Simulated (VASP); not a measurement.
**Ni: single point with r2SCAN**

Crystal: Ni.

```xyz
1
Lattice="2.2421 0.0000 0.0000 0.0000 2.2421 0.0000 0.0000 0.0000 2.2421" Properties=species:S:1:pos:R:3 pbc="T T T"
Ni    0.0000    0.0000    0.0000
```

This isn't the form of Ni at room conditions, which is fcc.

- Program: VASP 6.6.1
- Task: single point
- Functional: r2SCAN
- Potentials or basis: VASP PAW PBE potentials, release 64 (Ni)
- Cutoff: 520 eV
- k mesh: 15 × 15 × 15
- Occupations: fermi-dirac, width 0.05 eV
- Spin: collinear spin, ferromagnetic start
- Starting moments: [0.884] μB

```yaml
Pressure: 14.9 GPa
Net_moment: 0.67 μB per cell
Site_moments: Ni +0.67 μB
Valence_electrons_inside_the_program's_atomic_spheres: Ni 9.47
```

Levels at points of the mesh, in eV from the Fermi level:
Spin up:
```tsv
k point	band 1	band 2	band 3	band 4	band 5	band 6	band 7	band 8	band 9	band 10
(0.00, 0.00, 0.00)	-9.04	-4.49	-4.49	-0.71	-0.71	-0.71	21.66	21.66	21.66	25.52
```
Spin down:
```csv
k point,band 1,band 2,band 3,band 4,band 5,band 6,band 7,band 8,band 9,band 10
"(0.00, 0.00, 0.00)",-9.09,-3.75,-3.75,0.38,0.38,0.38,21.86,21.86,21.86,25.71
```

Run time: 2.4 min on 1 thread of AMD EPYC 9R45 96-Core Processor (Zen 5), on a shared host, peak memory 0.12 GiB.

Caveat: the cell stands under pressure; the PAW data sets were made with another functional, which shifts forces and pressure a little.
